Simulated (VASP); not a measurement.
# P (Im-3m) in VASP: further runs

P is run at these levels: r2SCAN+rVV10; tasks: single point.

Everything below comes from runs of VASP 6.6.1. Logs are shortened: lines on timing, memory, paths and dates and some standing lists are left out, and cuts for length are marked.

## Step 1: The cell of the first run

Symmetry: Im-3m, No. 229, cubic system. Conventional cell: a = 2.330 Å, b = 2.330 Å, c = 2.330 Å, α = 90.00°, β = 90.00°, γ = 90.00°. P (site symmetry m-3m) has 14 P at 2.02 to 2.33 Å within 2.7 Å.

This isn't the form of P at room conditions, which is orthorhombic.

## Step 2: Single point, r2SCAN+rVV10

The input, POSCAR:

```
P
1.0
   -1.1652091274      1.1652091274      1.1652091274
    1.1652091274     -1.1652091274      1.1652091274
    1.1652091274      1.1652091274     -1.1652091274
P
1
Direct
    0.0000000000      0.0000000000      0.0000000000
```

The input, INCAR.step1:

```
SYSTEM = P
  ALGO = Normal
  EDIFF = 1E-5
  ENCUT = 550
  GGA = PE
  GGA_COMPAT = .False.
  ISMEAR = 0
  LASPH = .True.
  LCHARG = .False.
  LREAL = .False.
  LWAVE = .True.
  NBANDS = 8
  NELM = 120
  PREC = Accurate
  SIGMA = 0.1
```

The input, INCAR.step2:

```
SYSTEM = P
  ALGO = Normal
  BPARAM = 11.95
  CPARAM = 0.0093
  EDIFF = 1E-6
  ENCUT = 550
  GGA_COMPAT = .False.
  ISIF = 2
  ISMEAR = 0
  ISTART = 1
  IVDW_NL = 2
  LASPH = .True.
  LCHARG = .True.
  LELF = .True.
  LMIXTAU = .True.
  LREAL = .False.
  LUSE_VDW = .True.
  LVHAR = .True.
  LWAVE = .False.
  METAGGA = R2SCAN
  NBANDS = 8
  NELM = 120
  PREC = Accurate
  SIGMA = 0.1
```

The input, KPOINTS:

```
k-points
0
Gamma
  24 24 24
  0 0 0
```

Potentials or basis: VASP PAW PBE potentials, release 64 (P).

Started as:

```console
$ cat potpaw_PBE.64/P/POTCAR > POTCAR
$ cp INCAR.step1 INCAR
$ mpirun -np 1 vasp_std > vasp.out
$ cp INCAR.step2 INCAR
$ mpirun -np 1 vasp_std > vasp.out
```

OUTCAR:

```text
SYSTEM = P
   BPARAM = 11.95
   EDIFF = 1E-6
   ENCUT = 550
   ISIF = 2
   ISMEAR = 0
   ISTART = 1
   IVDW_NL = 2
   LASPH = .True.
   LREAL = .False.
   METAGGA = R2SCAN
   NELM = 120
   PREC = Accurate

 ion  position               nearest neighbor table
   1  0.000  0.000  0.000-

  LATTYP: Found a body centered cubic cell.
 ALAT       =     2.3304182548

  Lattice vectors:

 A1 = (  -1.1652091274,   1.1652091274,   1.1652091274)
 A2 = (   1.1652091274,  -1.1652091274,   1.1652091274)
 A3 = (   1.1652091274,   1.1652091274,  -1.1652091274)

Analysis of symmetry for initial positions (statically):
=====================================================================
 Subroutine PRICEL returns:
 Original cell was already a primitive cell.

 Routine SETGRP: Setting up the symmetry group for a
 body centered cubic supercell.

 Subroutine GETGRP returns: Found 48 space group operations
 (whereof 48 operations were pure point group operations)
 out of a pool of 48 trial point group operations.

The static configuration has the point symmetry O_h .

Analysis of symmetry for dynamics (positions and initial velocities):
=====================================================================
 Subroutine PRICEL returns:
 Original cell was already a primitive cell.

 Routine SETGRP: Setting up the symmetry group for a
 body centered cubic supercell.

 Subroutine GETGRP returns: Found 48 space group operations
 (whereof 48 operations were pure point group operations)
 out of a pool of 48 trial point group operations.

The dynamic configuration has the point symmetry O_h .

 Subroutine INISYM returns: Found 48 space group operations
 (whereof 48 operations are pure point group operations),
 and found     1 'primitive' translations

----------------------------------------------------------------------------------------

                                     Primitive cell

  volume of cell :       6.3281

  direct lattice vectors                    reciprocal lattice vectors
    -1.165209127  1.165209127  1.165209127     0.000000000  0.429107521  0.429107521
     1.165209127 -1.165209127  1.165209127     0.429107521  0.000000000  0.429107521
     1.165209127  1.165209127 -1.165209127     0.429107521  0.429107521  0.000000000

  length of vectors
     2.018201410  2.018201410  2.018201410     0.606849676  0.606849676  0.606849676

  position of ions in fractional coordinates (direct lattice)
     0.000000000  0.000000000  0.000000000

  ion indices of the primitive-cell ions
   primitive index   ion index
                 1           1

----------------------------------------------------------------------------------------

 KPOINTS: k-points

Automatic generation of k-mesh.
 Grid dimensions read from file:
 generate k-points for:   24   24   24

 Generating k-lattice:

  Cartesian coordinates                     Fractional coordinates (reciprocal lattice)
     0.000000000  0.017879480  0.017879480     0.041666667  0.000000000  0.000000000
     0.017879480  0.000000000  0.017879480     0.000000000  0.041666667  0.000000000
     0.017879480  0.017879480  0.000000000     0.000000000  0.000000000  0.041666667

  Length of vectors
     0.025285403  0.025285403  0.025285403

  Shift w.r.t. Gamma in fractional coordinates (k-lattice)
     0.000000000  0.000000000  0.000000000

 Subroutine IBZKPT returns following result:
 ===========================================

 Found    413 irreducible k-points:

 Following reciprocal coordinates:
            Coordinates               Weight
  0.000000  0.000000  0.000000      1.000000
  0.041667  0.000000  0.000000     12.000000
  0.083333  0.000000  0.000000     12.000000
  0.125000  0.000000  0.000000     12.000000
  0.166667  0.000000  0.000000     12.000000
  0.208333  0.000000  0.000000     12.000000
[... 16 lines left out ...]
  0.416667  0.041667  0.000000     48.000000
  0.458333  0.041667  0.000000     48.000000
 [... further k-points ...]
   k-points           NKPTS =    413   k-points in BZ     NKDIM =    413   number of bands    NBANDS=      8
   number of dos      NEDOS =    301   number of ions     NIONS =      1
   total plane-waves  NPLWV =   4096
   dimension x,y,z NGX =    16 NGY =   16 NGZ =   16
   dimension x,y,z NGXF=    32 NGYF=   32 NGZF=   32
   ions per type =               1
   NGX,Y,Z   is equivalent  to a cutoff of  13.18, 13.18, 13.18 a.u.
   NGXF,Y,Z  is equivalent  to a cutoff of  26.36, 26.36, 26.36 a.u.
 SYSTEM =  P
   PREC   = accura    normal or accurate (medium, high low for compatibility)
   ISTART =      1    job   : 0-new  1-cont  2-samecut
   ICHARG =      0    charge: 1-file 2-atom 10-const
   ISPIN  =      1    spin polarized calculation?
   LNONCOLLINEAR =      F non collinear calculations
   LSORBIT =      F    spin-orbit coupling
   LASPH  =      T    aspherical Exc in radial PAW
   ENCUT  =  550.0 eV  40.42 Ry    6.36 a.u.   3.86  3.86  3.86*2*pi/ulx,y,z
   NELM   =    120;   NELMIN=  2; NELMDL=  0     # of ELM steps
   EDIFF  = 0.1E-05   stopping-criterion for ELM
   LREAL  =      F    real-space projection
   EDIFFG = 0.1E-04   stopping-criterion for IOM
   NSW    =      0    number of steps for IOM
   IBRION =     -1    ionic relax: 0-MD 1-quasi-New 2-CG
   NFREE  =      0    steps in history (QN), initial steepest desc. (CG)
   ISIF   =      2    stress and relaxation
   ISYM   =      2    0-nonsym 1-usesym 2-fastsym
   POTIM  = 0.5000    time-step for ionic-motion
   TEBEG  =    0.0;   TEEND  =   0.0 temperature during run
   PSTRESS=    0.0 pullay stress
   NELECT =       5.0000    total number of electrons
   NUPDOWN=      -1.0000    fix difference up-down
   EMIN   =  10.00;   EMAX   =-10.00  energy-range for DOS
   EFERMI =   0.00;   METHOD = LEGACY
   ISMEAR =     0;   SIGMA  =   0.10  broadening in eV -4-tet -1-fermi 0-gaus
   EFERMI_NEDOS =   21; number of points for ismear=-14 and -15
   IALGO  =     38    algorithm
   IMIX   =      4    mixing-type and parameters
     AMIX     =   0.40;   BMIX     =  1.00
     AMIX_MAG =   1.60;   BMIX_MAG =  1.00
  volume/ion in A,a.u.               =       6.33        42.70
  Fermi-wavevector in a.u.,A,eV,Ry     =   1.513472  2.860047 31.165457  2.290596
  Thomas-Fermi vector in A             =   2.623258
   LORBIT       =      0    0 simple, 1 ext, 2 COOP (PROOUT), +10 PAW based schemes
   METAGGA = R2SCAN    functional components
   LHFCALC =     F    Hartree Fock is set to
   AEXX    =    0.0000 exact exchange contribution
   IVDW_NL    =     2    kernel type
   BPARAM     =11.9500
   IVDW    =     0    specifies the selected vdW correction
   LEPSILON=     F    determine dielectric tensor
   LRPA    =     F    only Hartree local field effects (RPA)
 non-spin polarized calculation
 Gauss-broadening in eV      SIGMA  =   0.10
  energy-cutoff  :      550.00
  volume of cell :        6.33
 maximum number of plane-waves:       197
   NGX =  7   NGY =  7   NGZ =  7

 number of electron       5.0000000 magnetization

 Free energy of the ion-electron system (eV)
  ---------------------------------------------------
  ext. energy  EPLUGINS =         0.00000000
  ---------------------------------------------------
  free energy    TOTEN  =        -3.32114928 eV

  energy without entropy =       -3.32006694  energy(sigma->0) =       -3.32060811

 E-fermi :  26.0114     XC(G=0): -16.5999

 val. band max:       26.0047407765   @ k =   0.2083   0.0833  -0.0000
 cond. band min:      26.0660659433   @ k =  -0.3750   0.4583   0.0833
 fundamental gap:      0.0613251668
 Fermi energy:        26.0114140577

 k-point     1 :       0.0000    0.0000    0.0000
  band No.  band energies     occupation
      1      -3.3040      2.00000
      2      41.6024      0.00000
      3      41.6024      0.00000
      4      41.6024      0.00000
      5      47.5097      0.00000
      6      47.5097      0.00000
      7      47.5097      0.00000
      8      48.5185      0.00000

 k-point     2 :       0.0417    0.0000    0.0000
  band No.  band energies     occupation
      1      -3.2088      2.00000
      2      40.6789      0.00000
      3      41.1851      0.00000
      4      41.2192      0.00000
      5      46.6580      0.00000
      6      47.2482      0.00000
      7      48.0140      0.00000
      8      48.0918      0.00000

 k-point     3 :       0.0833    0.0000    0.0000
  band No.  band energies     occupation
      1      -2.9236      2.00000
      2      38.3164      0.00000
      3      40.2445      0.00000
      4      40.2527      0.00000
      5      45.2795      0.00000
      6      46.2058      0.00000
      7      48.3457      0.00000
      8      49.4377      0.00000

 k-point     4 :       0.1250    0.0000    0.0000
  band No.  band energies     occupation
      1      -2.4493      2.00000
      2      35.2985      0.00000
      3      39.0167      0.00000
      4      39.1640      0.00000
      5      43.8726      0.00000
      6      45.3206      0.00000
      7      48.9986      0.00000
      8      49.8902      0.00000

 k-point     5 :       0.1667    0.0000    0.0000
  band No.  band energies     occupation
      1      -1.7876      2.00000
      2      32.1021      0.00000
      3      37.7250      0.00000
      4      38.1113      0.00000
      5      42.5528      0.00000
      6      44.5410      0.00000
      7      49.8359      0.00000
      8      50.4128      0.00000
[... 177 lines left out ...]
 k-point    22 :       0.3750    0.0417    0.0000
  band No.  band energies     occupation
      1       5.1230      2.00000
      2      16.1214      2.00000
      3      31.5627      0.00000
      4      34.3481      0.00000
      5      38.4687      0.00000
      6      42.0508      0.00000
      7      54.3061      0.00000
      8      58.0035      0.00000

 k-point    23 :       0.4167    0.0417    0.0000
  band No.  band energies     occupation
      1       6.8749      2.00000
      2      13.7232      2.00000
      3      31.2103      0.00000
      4      34.0683      0.00000
      5      38.1438      0.00000
      6      41.7895      0.00000
      7      55.4137      0.00000
      8      59.2441      0.00000

 k-point    24 :       0.4583    0.0417    0.0000
  band No.  band energies     occupation
      1       8.5764      2.00000
      2      11.6984      2.00000
      3      31.0335      0.00000
      4      33.9286      0.00000
      5      37.9811      0.00000
      6      41.6561      0.00000
      7      56.1770      0.00000
      8      59.9043      0.00000

 [... further k-points ...]

------------------------ aborting loop because EDIFF is reached ----------------------------------------

  FORCE on cell =-STRESS in cart. coord.  units (eV):
  Direction    XX          YY          ZZ          XY          YZ          ZX
  --------------------------------------------------------------------------------------
  -------------------------------------------------------------------------------------
  Total       15.4894741     15.4894741     15.4894741      0.0000000      0.0000000      0.0000000
  in kB     3921.7114057   3921.7114057   3921.7114057      0.0000000      0.0000000      0.0000000
  external PRESSURE =    3921.7114057 kB  Pullay stress =       0.0000000 kB

 VOLUME and BASIS-vectors are now :
 -----------------------------------------------------------------------------
  energy-cutoff  :      550.00
  volume of cell :        6.33
      direct lattice vectors                 reciprocal lattice vectors
    -1.165209127  1.165209127  1.165209127     0.000000000  0.429107521  0.429107521
     1.165209127 -1.165209127  1.165209127     0.429107521  0.000000000  0.429107521
     1.165209127  1.165209127 -1.165209127     0.429107521  0.429107521  0.000000000

 POSITION                                       TOTAL-FORCE (eV/Angst)
 -----------------------------------------------------------------------------------
      0.00000      0.00000      0.00000         0.000000      0.000000      0.000000
 -----------------------------------------------------------------------------------
    total drift:                               -0.000000      0.000000     -0.000000

  FREE ENERGIE OF THE ION-ELECTRON SYSTEM (eV)
  ---------------------------------------------------
  free  energy   TOTEN  =        -3.3211492792 eV

  energy  without entropy=       -3.3200669413  energy(sigma->0) =       -3.32060811
```

Run time: 45 s. Hardware: 1 thread of Intel Xeon (Emerald Rapids), shared host; peak memory 0.16 GiB.

Results:

```
Free energy            : -3.3211 eV
Pressure               : 392.2 GPa
Band gap on the k mesh : zero (an odd number of electrons rules out a gap without spin polarisation)
```

Caveat: the cell stands under pressure; the PAW data sets were made with another functional, which shifts forces and pressure a little; an odd number of electrons without spin polarisation forces a metal; a magnetic or distorted state may lie lower.

## Step 3: Single point, r2SCAN+rVV10

This run uses another cell than the first one, of 14.21 Å³/atom.

The input, POSCAR:

```
P
1.0
   -1.5257023517      1.5257023517      1.5257023517
    1.5257023517     -1.5257023517      1.5257023517
    1.5257023517      1.5257023517     -1.5257023517
P
1
Direct
    0.0000000000      0.0000000000      0.0000000000
```

The input, INCAR.step1:

```
PREC = Accurate
ENCUT = 550
ISMEAR = 0
SIGMA = 0.1
LREAL = False
LASPH = True
NELM = 120
NBANDS = 8
GGA = PE
ALGO = Normal
EDIFF = 1E-5
LWAVE = True
LCHARG = False
GGA_COMPAT = False
```

The input, INCAR.step2:

```
PREC = Accurate
ENCUT = 550
EDIFF = 1E-6
ISMEAR = 0
SIGMA = 0.1
LREAL = False
LASPH = True
NELM = 120
ALGO = Normal
ISIF = 2
LWAVE = False
LCHARG = False
METAGGA = R2SCAN
LMIXTAU = True
LUSE_VDW = True
IVDW_NL = 2
BPARAM = 11.95
CPARAM = 0.0093
NBANDS = 8
ISTART = 1
GGA_COMPAT = False
```

The input, KPOINTS:

```
Automatic mesh
0
Gamma
  24 24 24
```

Potentials or basis: VASP PAW PBE potentials, release 64 (P).

Started as:

```console
$ cat potpaw_PBE.64/P/POTCAR > POTCAR
$ cp INCAR.step1 INCAR
$ mpirun -np 1 vasp_std > vasp.out
$ cp INCAR.step2 INCAR
$ mpirun -np 1 vasp_std > vasp.out
```

It took 91 s on 1 thread of Intel Xeon (Emerald Rapids), shared host; peak memory 0.2 GiB.

The run converged. Its results:

```
Free energy            : -8.0265 eV
Pressure               : 0.0 GPa
Band gap on the k mesh : zero (an odd number of electrons rules out a gap without spin polarisation)
```

Levels at points of the mesh, in eV from the Fermi level:
| k point | band 1 | band 2 | band 3 | band 4 | band 5 | band 6 | band 7 | band 8 |
| --- | --- | --- | --- | --- | --- | --- | --- | --- |
| (0.00, 0.00, 0.00) | -17.32 | 7.66 | 7.66 | 7.66 | 12.64 | 12.64 | 12.64 | 17.10 |
| (0.50, 0.00, 0.00) | -10.46 | -8.27 | 2.57 | 5.72 | 7.79 | 8.96 | 20.60 | 20.64 |
| (0.50, 0.50, 0.50) | -4.18 | -2.81 | -2.81 | -2.81 | 2.80 | 2.80 | 25.01 | 25.01 |

Caveat: the PAW data sets were made with another functional, which shifts forces and pressure a little; an odd number of electrons without spin polarisation forces a metal; a magnetic or distorted state may lie lower.

(Part 1 of 2 ends here.)

The gap in the log of VASP goes by the Fermi energy; the results here count the filled bands.